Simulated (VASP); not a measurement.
# Zn2S (P-3m1) in VASP: single point with PBE

Aim: the single point of Zn2S with PBE.

Program: VASP 6.6.1. These are calculated values, not measurements. Logs are shortened: lines on timing, memory, paths and dates and some standing lists are left out, and cuts for length are marked.

## 1. The cell of the first run

The structure is trigonal, space group P-3m1 (No. 164). Conventional cell: a = 3.518 Å, b = 3.518 Å, c = 4.856 Å, α = 90.00°, β = 90.00°, γ = 120.00°. Zn (site symmetry 3m) has 3 S at 2.51 Å and 3 Zn at 2.78 Å within 3.3 Å. S (site symmetry -3m) has 6 Zn at 2.51 Å within 3.3 Å.

## 2. Single point, PBE

File INCAR:

```
PREC = Accurate ; ENCUT = 500
EDIFF = 1E-6 ; ISMEAR = 0
SIGMA = 0.1 ; LREAL = False
LASPH = True ; NELM = 120
ALGO = Normal ; ISIF = 2
LWAVE = False ; LCHARG = True
GGA = PE ; LELF = True
LVHAR = True ; NBANDS = 22
GGA_COMPAT = False
```

File KPOINTS:

```
Automatic mesh
0
Gamma
  6 6 6
```

File POSCAR:

```
Zn2S
1.0
    3.5177989587      0.0000000000      0.0000000000
   -1.7588994794      3.0465032636      0.0000000000
    0.0000000000      0.0000000000      4.8564016754
Zn S
2 1
Direct
    0.3333333333      0.6666666667      0.3053076405
    0.6666666667      0.3333333333      0.6946923595
    0.0000000000      0.0000000000      0.0000000000
```

Potentials or basis: VASP PAW PBE potentials, release 64 (Zn, S).

On the command line:

```console
> cat potpaw_PBE.64/Zn/POTCAR potpaw_PBE.64/S/POTCAR > POTCAR
> mpirun -np 1 vasp_std > vasp.out
```

OUTCAR:

```text
PREC = Accurate
   ENCUT = 500
   EDIFF = 1E-6
   ISMEAR = 0
   LREAL = False
   LASPH = True
   NELM = 120
   ISIF = 2
   GGA = PE

 ion  position               nearest neighbor table
   1  0.333  0.667  0.305-   3 2.51   3 2.51   3 2.51   2 2.78   2 2.78   2 2.78
   2  0.667  0.333  0.695-   3 2.51   3 2.51   3 2.51   1 2.78   1 2.78   1 2.78
   3  0.000  0.000  0.000-   1 2.51   2 2.51   1 2.51   2 2.51   2 2.51   1 2.51

  LATTYP: Found a hexagonal cell.
 ALAT       =     3.5177989587
 C/A-ratio  =     1.3805228020

  Lattice vectors:

 A1 = (   3.5177989587,   0.0000000000,   0.0000000000)
 A2 = (  -1.7588994794,   3.0465032636,   0.0000000000)
 A3 = (   0.0000000000,   0.0000000000,   4.8564016754)

Analysis of symmetry for initial positions (statically):
=====================================================================
 Subroutine PRICEL returns:
 Original cell was already a primitive cell.

 Routine SETGRP: Setting up the symmetry group for a
 hexagonal supercell.

 Subroutine GETGRP returns: Found 12 space group operations
 (whereof 12 operations were pure point group operations)
 out of a pool of 24 trial point group operations.

The static configuration has the point symmetry D_3d.

Analysis of symmetry for dynamics (positions and initial velocities):
=====================================================================
 Subroutine PRICEL returns:
 Original cell was already a primitive cell.

 Routine SETGRP: Setting up the symmetry group for a
 hexagonal supercell.

 Subroutine GETGRP returns: Found 12 space group operations
 (whereof 12 operations were pure point group operations)
 out of a pool of 24 trial point group operations.

The dynamic configuration has the point symmetry D_3d.

 Subroutine INISYM returns: Found 12 space group operations
 (whereof 12 operations are pure point group operations),
 and found     1 'primitive' translations

----------------------------------------------------------------------------------------

                                     Primitive cell

  volume of cell :      52.0460

  direct lattice vectors                    reciprocal lattice vectors
     3.517798959  0.000000000  0.000000000     0.284268661  0.164122588  0.000000000
    -1.758899479  3.046503264  0.000000000     0.000000000  0.328245176  0.000000000
     0.000000000  0.000000000  4.856401675     0.000000000  0.000000000  0.205913775

  length of vectors
     3.517798959  3.517798959  4.856401675     0.328245176  0.328245176  0.205913775
[... 77 lines left out ...]
   ISPIN  =      1    spin polarized calculation?
   LNONCOLLINEAR =      F non collinear calculations
   LSORBIT =      F    spin-orbit coupling
   LASPH  =      T    aspherical Exc in radial PAW
   ENCUT  =  500.0 eV  36.75 Ry    6.06 a.u.   6.41  6.41  8.85*2*pi/ulx,y,z
   NELM   =    120;   NELMIN=  2; NELMDL= -5     # of ELM steps
   EDIFF  = 0.1E-05   stopping-criterion for ELM
   LREAL  =      F    real-space projection
   EDIFFG = 0.1E-04   stopping-criterion for IOM
   NSW    =      0    number of steps for IOM
   IBRION =     -1    ionic relax: 0-MD 1-quasi-New 2-CG
   NFREE  =      0    steps in history (QN), initial steepest desc. (CG)
   ISIF   =      2    stress and relaxation
   ISYM   =      2    0-nonsym 1-usesym 2-fastsym
   POTIM  = 0.5000    time-step for ionic-motion
   TEBEG  =    0.0;   TEEND  =   0.0 temperature during run
   PSTRESS=    0.0 pullay stress
   NELECT =      30.0000    total number of electrons
   NUPDOWN=      -1.0000    fix difference up-down
   EMIN   =  10.00;   EMAX   =-10.00  energy-range for DOS
   EFERMI =   0.00;   METHOD = LEGACY
   ISMEAR =     0;   SIGMA  =   0.10  broadening in eV -4-tet -1-fermi 0-gaus
   EFERMI_NEDOS =   21; number of points for ismear=-14 and -15
   IALGO  =     38    algorithm
   IMIX   =      4    mixing-type and parameters
     AMIX     =   0.40;   BMIX     =  1.00
     AMIX_MAG =   1.60;   BMIX_MAG =  1.00
  volume/ion in A,a.u.               =      17.35       117.07
  Fermi-wavevector in a.u.,A,eV,Ry     =   1.362447  2.574651 25.255961  1.856261
  Thomas-Fermi vector in A             =   2.488936
   LORBIT       =      0    0 simple, 1 ext, 2 COOP (PROOUT), +10 PAW based schemes
   GGA     = PE    functional components
   LHFCALC =     F    Hartree Fock is set to
   AEXX    =    0.0000 exact exchange contribution
   IVDW    =     0    specifies the selected vdW correction
   LEPSILON=     F    determine dielectric tensor
   LRPA    =     F    only Hartree local field effects (RPA)
 non-spin polarized calculation
 Gauss-broadening in eV      SIGMA  =   0.10
  energy-cutoff  :      500.00
  volume of cell :       52.05
 maximum number of plane-waves:      1342
 NGX is ok and might be reduce to    28
   NGX = 13   NGY = 13   NGZ = 17

 number of electron      30.0000019 magnetization

 Free energy of the ion-electron system (eV)
  ---------------------------------------------------
  ext. energy  EPLUGINS =         0.00000000
  ---------------------------------------------------
  free energy    TOTEN  =        -7.03449473 eV

  energy without entropy =       -7.03223019  energy(sigma->0) =       -7.03336246

 E-fermi :   3.3176     XC(G=0): -10.6420

 val. band max:        3.2946726880   @ k =   0.1667   0.0000   0.5000
 cond. band min:       3.5084183625   @ k =   0.5000  -0.0000   0.1667
 fundamental gap:      0.2137456745
 Fermi energy:         3.3176036124

 k-point     1 :       0.0000    0.0000    0.0000
  band No.  band energies     occupation
      1     -10.7354      2.00000
      2      -4.0044      2.00000
      3      -3.7214      2.00000
      4      -3.7214      2.00000
      5      -3.6286      2.00000
      6      -3.6285      2.00000
[... 589 lines left out ...]
     21      12.5354      0.00000
     22      13.7385      0.00000

 [... further k-points ...]
[... 5 lines left out ...]
  --------------------------------------------------------------------------------------
  -------------------------------------------------------------------------------------
  Total        0.0516461      0.0516461      0.0935236     -0.0000000      0.0000000      0.0000000
  in kB        1.5898671      1.5898671      2.8790195     -0.0000000      0.0000000      0.0000000
  external PRESSURE =       2.0195846 kB  Pullay stress =       0.0000000 kB

 VOLUME and BASIS-vectors are now :
 -----------------------------------------------------------------------------
  energy-cutoff  :      500.00
  volume of cell :       52.05
      direct lattice vectors                 reciprocal lattice vectors
     3.517798959  0.000000000  0.000000000     0.284268661  0.164122588  0.000000000
    -1.758899479  3.046503264  0.000000000     0.000000000  0.328245176  0.000000000
     0.000000000  0.000000000  4.856401675     0.000000000  0.000000000  0.205913775

 POSITION                                       TOTAL-FORCE (eV/Angst)
 -----------------------------------------------------------------------------------
     -0.00000      2.03100      1.48270        -0.000000     -0.000000      0.017912
      1.75890      1.01550      3.37371         0.000000      0.000000     -0.017912
      0.00000      0.00000      0.00000        -0.000000      0.000000      0.000000
 -----------------------------------------------------------------------------------
    total drift:                               -0.000000      0.000000      0.000000

  FREE ENERGIE OF THE ION-ELECTRON SYSTEM (eV)
  ---------------------------------------------------
  free  energy   TOTEN  =        -7.0344947256 eV

  energy  without entropy=       -7.0322301851  energy(sigma->0) =       -7.03336246
```

OSZICAR:

```text
N       E                     dE             d eps       ncg     rms          rms(c)
DAV:   1     0.159931947033E+03    0.15993E+03   -0.13965E+04  1496   0.177E+03
DAV:   2     0.399096320267E+01   -0.15594E+03   -0.14819E+03  1528   0.326E+02
DAV:   3    -0.739763255036E+01   -0.11389E+02   -0.11205E+02  1820   0.870E+01
DAV:   4    -0.759944220569E+01   -0.20181E+00   -0.20169E+00  1664   0.115E+01
DAV:   5    -0.760169694657E+01   -0.22547E-02   -0.22546E-02  1784   0.119E+00    0.785E+00
DAV:   6    -0.704434488368E+01    0.55735E+00   -0.12490E+00  2110   0.277E+01    0.562E+00
DAV:   7    -0.703837337588E+01    0.59715E-02   -0.37695E-01  1742   0.479E+00    0.269E+00
DAV:   8    -0.703448672557E+01    0.38867E-02   -0.10807E-02  1658   0.738E-01    0.522E-01
DAV:   9    -0.703444037408E+01    0.46351E-04   -0.11779E-03  1786   0.303E-01    0.112E-01
DAV:  10    -0.703447507874E+01   -0.34705E-04   -0.12499E-04  1912   0.995E-02    0.417E-02
DAV:  11    -0.703449454476E+01   -0.19466E-04   -0.40177E-05  1664   0.490E-02    0.675E-03
DAV:  12    -0.703449472556E+01   -0.18080E-06   -0.29300E-06  1768   0.176E-02
   1 F= -.70344947E+01 E0= -.70333625E+01  d E =-.226454E-02
```

It took 41 s on 1 thread of Intel Xeon 8259CL, shared host; peak memory 0.19 GiB.

What came out:

```yaml
Free_energy: -7.0345 eV
Pressure: 0.2 GPa
Largest_force: 0.018 eV/Å
Band_gap_on_the_k_mesh: zero (bands 15 and 16 overlap by 2.70 eV)
```

Forces in eV/Å, atoms in the order of the input:
```
Zn   0.000  0.000  0.018
Zn   0.000  0.000 -0.018
S    0.000  0.000  0.000
```

Stress tensor (GPa, compression positive):
```
0.16 0.00 0.00
0.00 0.16 0.00
0.00 0.00 0.29
```
